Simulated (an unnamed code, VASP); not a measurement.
## CsCl: VASP beside the unnamed code

Contents of INCAR:

```
ALGO = Normal
EDIFF = 1E-6
ENCUT = 500
GGA = PE
GGA_COMPAT = False
ISIF = 2
ISMEAR = 0
LASPH = True
LCHARG = False
LREAL = False
LWAVE = False
NBANDS = 15
NELM = 120
PREC = Accurate
SIGMA = 0.05
```

Contents of KPOINTS:

```
k-points
0
Gamma
  6 6 6
```

The input POSCAR:

```
CsCl
1.0
    4.1230000000      0.0000000000      0.2319187500
    0.0000000000      4.1230000000      0.0000000000
    0.2319187500      0.0000000000      4.1230000000
Cs Cl
1 1
Direct
    0.0000000000      0.0000000000      0.0000000000
    0.5000000000      0.5000000000      0.5000000000
```

Input for the unnamed code:

```yaml
crystal:
  lattice:
    - [4.123, 0.0, 0.23191875]
    - [0.0, 4.123, 0.0]
    - [0.23191875, 0.0, 4.123]
  atoms:
    - { symbol: Cs, position: [0.0, 0.0, 0.0] }
    - { symbol: Cl, position: [0.5, 0.5, 0.5] }
basis:
  ecutwfc: 420
kpoints:
  mp_grid: { grid: [6, 6, 6] }
hamiltonian:
  xc: pbe
scf:
  occupations: { method: gaussian, width: 0.05 }
output:
  forces: true
  stress: true
  eigenvalues: true
```

Change from the starting cell: strain +0.1125 x Voigt [0, 0, 0, 0, 1, 0], atoms carried along.

Alike in both runs: task single point; functional PBE; k mesh 6 × 6 × 6; occupations gaussian, width 0.05 eV; no spin polarisation.

|  | VASP | unnamed code |
| --- | --- | --- |
| version | VASP 6.6.1 | unnamed code |
| potentials or method | VASP PAW PBE potentials, release 64 (Cs_sv, Cl), cutoff 500 eV | scalar-relativistic, plane waves, PAW |
| valence electrons in the cell | 16 | 16 |

|  | VASP | unnamed code | unnamed code less VASP |
| --- | --- | --- | --- |
| gap on the k mesh at the Fermi level (eV) | 5.20 | 5.22 | +0.014 |
| least direct gap on the mesh (eV) | 5.20 | 5.22 | +0.014 |
| pressure (GPa) | 1.4 | 1.4 | -0.03 |
| traceless stress, the component that is largest in VASP (GPa) | -0.98 | -0.95 | +0.030 |

Neither program's run includes spin-orbit coupling.

Cost of the runs:

- unnamed code: 2.8 s of wall time on 1 thread of an Arm Neoverse V1, started by `dft run input.yaml --threads 1 --pin off --max-ram 2560MiB --backend cpu --events-out ev --progress --plain --runs-dir out`.

Each run was timed once on a host shared with other jobs, which can slow it. A run may also have computed things that aren't shown. The unnamed code was a development build.
